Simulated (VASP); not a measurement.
## GaCo: single point with r2SCAN+U

The system is GaCo.

```xyz
2
Lattice="2.9159 0.0000 0.0000 0.0000 2.9159 0.0000 0.0000 0.0000 2.9159" Properties=species:S:1:pos:R:3 pbc="T T T"
Ga    1.4579    1.4579    1.4579
Co    0.0000    0.0000    0.0000
```

```yaml
Program: VASP 6.6.1
Task: single point
Functional: r2SCAN
Potentials_or_basis: VASP PAW PBE potentials, release 64 (Ga_d, Co)
Cutoff: 520 eV
k_mesh: 9 × 9 × 9
Occupations: tetrahedron
Spin: collinear spin, ferromagnetic start
Starting_moments: "[0.0, 2.0] μB"
Hubbard_terms: Co d U = 6.2 eV
Dipole_correction: no
Further_INCAR_settings: ALGO = Normal; EDIFF = 1e-06; NBANDS = 22
```

| Property | Result |
| --- | --- |
| Pressure | 16.8 GPa |
| Net moment | 1.95 μB per cell |
| Site moments | Ga -0.03; Co +1.98 μB |
| Valence electrons inside the program's atomic spheres | Ga 11.78; Co 8.38 |

Levels at points of the mesh, in eV from the Fermi level:
Spin up:
| k point | band 10 | band 11 | band 12 | band 13 | band 14 | band 15 |
| --- | --- | --- | --- | --- | --- | --- |
| (0.00, 0.00, 0.00) | -5.03 | -5.03 | 4.20 | 4.20 | 4.20 | 8.41 |
Spin down:
```tsv
k point	band 6	band 7	band 8	band 9	band 10	band 11	band 12	band 13	band 14	band 15
(0.00, 0.00, 0.00)	-13.42	-3.76	-3.76	-3.76	1.00	1.01	4.20	4.20	4.20	11.98
```

Eigenvalues of the final occupation matrices:
| site | spin | trace | eigenvalues |
| --- | --- | --- | --- |
| site 2 d | 1 | 4.72 | 0.93 0.93 0.93 0.96 0.96 |
| site 2 d | 2 | 2.78 | 0.04 0.04 0.90 0.90 0.90 |

Wall time 81 s on 1 thread of AMD EPYC 9R45 96-Core Processor (Zen 5), on a shared host, peak memory 0.15 GiB.

Caveat: the cell stands under pressure; the PAW data sets were made with another functional, which shifts forces and pressure a little; the U is typed as a test and isn't derived for this compound; tetrahedron occupations give inexact forces and stress in metals. The state reached can hang on the start; a lower one may exist.
